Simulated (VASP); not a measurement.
A run of VASP 6.6.1:

The input INCAR:

```
  ALGO = Normal
  EDIFF = 1E-6
  ENCUT = 500
  GGA = CA
  GGA_COMPAT = False
  ISIF = 2
  ISMEAR = -1
  LASPH = True
  LCHARG = False
  LREAL = False
  LWAVE = False
  NBANDS = 11
  NELM = 120
  PREC = Accurate
  SIGMA = 0.1
```

The input KPOINTS:

```
k-points
0
Gamma
  6 6 6
```

POSCAR

```
Ba
1.0
    3.7060588121      0.0000000000      0.0000000000
    0.0000000000      3.7060588121      0.0000000000
    0.0000000000      0.0000000000      3.7060588121
Ba
1
Direct
    0.0000000000      0.0000000000      0.0000000000
```

Potentials or basis: VASP PAW LDA potentials, release 64 (Ba_sv).

Launch:

```bash
$ cat potpaw_LDA.64/Ba_sv/POTCAR > POTCAR
$ mpirun -np 1 vasp_std > vasp.out
```

Hardware: 1 thread of Intel Xeon 8481C, on a shared host.

Question: Estimate the wall time of this run.

Answer: It took 5.2 s on 1 thread of Intel Xeon 8481C (shared host), peak memory 0.14 GiB. Counts: scf iterations 9, k points 20.
